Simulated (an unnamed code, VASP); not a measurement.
**One calculation of Te, two programs**

```xyz
2
Lattice="5.0934 0.0000 0.0000 -2.5467 4.4110 0.0000 0.0000 0.0000 5.7291" Properties=species:S:1:pos:R:3 pbc="T T T"
Te    0.0000    2.9407    0.0000
Te    2.5467    1.4703    0.0000
```

Alike in both runs: task relaxation of cell and atoms; functional PBE; k mesh 12 × 12 × 10; occupations gaussian, width 0.1 eV; no spin polarisation.

|  | VASP | unnamed code |
| --- | --- | --- |
| version | VASP 6.6.1 | unnamed code |
| potentials or method | VASP PAW PBE potentials, release 64 (Te), cutoff 500 eV | scalar-relativistic, plane waves, PAW |
| valence electrons in the cell | 12 | 32 |

|  | VASP | unnamed code | unnamed code less VASP |
| --- | --- | --- | --- |
| gap on the k mesh at the Fermi level, each at its own relaxed structure (eV) | none | none | - |
| relaxed volume (Å³/atom) | 40.55 | 40.61 | +0.059 |
| relaxed length of the cell vector where the two differ most in proportion (Å) | 5.529 | 5.533 | +0.0036 |

A gap of «none» marks a metal or a gap that the smearing closes. VASP's potentials hold 12 valence electrons a cell and the unnamed code's 32, so a difference there can come from the potentials and not from the codes.

Spin-orbit coupling is off throughout. Noted on VASP's run: the volume moved by over 15 %.

Time and hardware:

- unnamed code: 5.1 min of wall time on 1 thread of an Intel Xeon at 2.7 GHz, started by `dft run input.yaml --threads 1 --pin off --max-ram 2560MiB --backend cpu --events-out ev --progress --plain --runs-dir out`.

Each run was timed once on a shared host, so it is rough. The unnamed code's time covers its whole relaxation, of 18 steps. The unnamed code was a development build.
